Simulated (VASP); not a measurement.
A run of VASP 6.6.1 is set up as follows.

File INCAR:

```
PREC = Accurate
ENCUT = 520
EDIFF = 1E-8
ISMEAR = 0
SIGMA = 0.01
LREAL = F
LASPH = T
NELM = 200
ALGO = Normal
ISIF = 2
LWAVE = F
LCHARG = F
ISPIN = 2
MAGMOM = 0 0 0 0 0 0 0 0 0 0 0 0 0 0.02 0 0.02 0.01 0.01 0.01 0.01 0.01 0 0.01 0.01 0.01 0.01 0.01 0.02 0.01 0.03 0.02 0.02 0 0.02 0.03 0.01 0.07
LORBIT = 11
NUPDOWN = 1.0
LMAXMIX = 4
GGA = PE
LEFG = T
NBANDS = 130
GGA_COMPAT = F
```

KPOINTS

```
Automatic mesh
0
Gamma
  1 1 1
  0.25 0.25 0.25
```

The input POSCAR:

```
Si12AgO24
1.0
   -2.5104095144      4.3481568267      5.5092742089
    5.0208190287      0.0000000000      5.5092742089
    5.0208190287      8.6963136534      0.0000000000
Si O Ag
12 24 1
Direct
    0.4049040000      0.9284293300      0.0357853300
    0.9049040000      0.4284293300      0.2857853300
    0.0000000000      0.0000000000      0.2617626700
    0.5000000000      0.5000000000      0.0117626700
    0.0950960000      0.5715706700      0.4524520000
    0.5950960000      0.0715706700      0.2024520000
    0.4049040000      0.9284293300      0.5357853300
    0.9049040000      0.4284293300      0.7857853300
    0.0000000000      0.0000000000      0.7617626700
    0.5000000000      0.5000000000      0.5117626700
    0.0950960000      0.5715706700      0.9524520000
    0.5950960000      0.0715706700      0.7024520000
    0.0622038000      0.4766467000      0.3409667000
    0.5622038000      0.9766467000      0.0909667000
    0.0640233200      0.8081605100      0.3886982900
    0.5640233200      0.3081605100      0.1386982900
    0.1820486300      0.0234685400      0.1161971300
    0.6820486300      0.5234685400      0.3661971300
    0.3179513700      0.4765314600      0.4689557200
    0.8179513700      0.9765314600      0.2189557200
    0.4359766800      0.6918394900      0.0747902100
    0.9359766800      0.1918394900      0.3247902100
    0.4377962000      0.0233533000      0.3603919500
    0.9377962000      0.5233533000      0.1103919500
    0.0622038000      0.4766467000      0.8409667000
    0.5622038000      0.9766467000      0.5909667000
    0.0640233200      0.8081605100      0.8886982900
    0.5640233200      0.3081605100      0.6386982900
    0.1820486300      0.0234685400      0.6161971300
    0.6820486300      0.5234685400      0.8661971300
    0.3179513700      0.4765314600      0.9689557200
    0.8179513700      0.9765314600      0.7189557200
    0.4359766800      0.6918394900      0.5747902100
    0.9359766800      0.1918394900      0.8247902100
    0.4377962000      0.0233533000      0.8603919500
    0.9377962000      0.5233533000      0.6103919500
    0.5904240000      0.2429100000      0.8785450000
```

Potentials or basis: VASP PAW PBE potentials, release 64 (Si, O, Ag).

Launch:

```bash
$ cat potpaw_PBE.64/Si/POTCAR potpaw_PBE.64/O/POTCAR potpaw_PBE.64/Ag/POTCAR > POTCAR
$ mpirun -np 1 vasp_std > vasp.out
```

What does it give for the largest force?

1.624 eV/Å.

Predict the pressure.

5.3 GPa.

Forces on the atoms (eV/Å):
```
Si   0.192  0.145 -1.184
Si   0.006  0.072 -0.011
Si   0.112  0.136 -0.070
Si   1.212  0.851  0.347
Si  -0.068 -0.119  0.097
Si   0.301  0.889  0.016
Si   0.002 -0.102 -0.013
Si  -0.197 -0.120  1.216
Si  -0.862  0.079 -0.015
Si   0.101 -0.735  0.302
Si   0.575 -0.324 -0.312
Si  -1.394 -0.741 -0.383
O   -0.016  0.000 -0.002
O   -0.347  0.630 -0.584
O    0.009  0.002  0.009
O    0.398  0.480  0.047
O   -0.138 -0.058  0.163
O    0.052  0.016 -0.013
O   -0.026  0.089  0.003
O   -0.016 -0.136 -0.050
O   -0.068 -0.018  0.013
O   -0.008  0.003 -0.016
O   -0.046 -0.103  0.028
O   -0.060 -0.077  0.029
O   -0.091  0.032 -0.040
O    0.079  0.130  0.081
O    0.041  0.033  0.036
O   -0.194 -0.810  0.100
O    0.121 -0.006 -0.009
O    0.722 -0.074  1.411
O    0.797 -0.250 -0.095
O   -0.629 -0.087 -0.025
O   -0.039  0.117 -0.080
O   -0.387  0.636  0.579
O   -0.276 -0.619 -1.406
O    0.103  0.113 -0.159
Ag   0.038 -0.076 -0.008
```

Caveat: the k points lie up to 0.92 Å⁻¹ apart, too coarse for converged energies, forces and pressures; without QUAD_EFG the Cq values of the log hold for a quadrupole moment of 1 mb, not for the nuclei; the total moment is fixed, so each spin has its own Fermi level and the state may be an excited one.

Run time: the VASP run behind this (37 atoms in its input) took 6.1 min of wall time on one MPI rank of Intel Xeon (Emerald Rapids). The host was shared, so the time is rough.
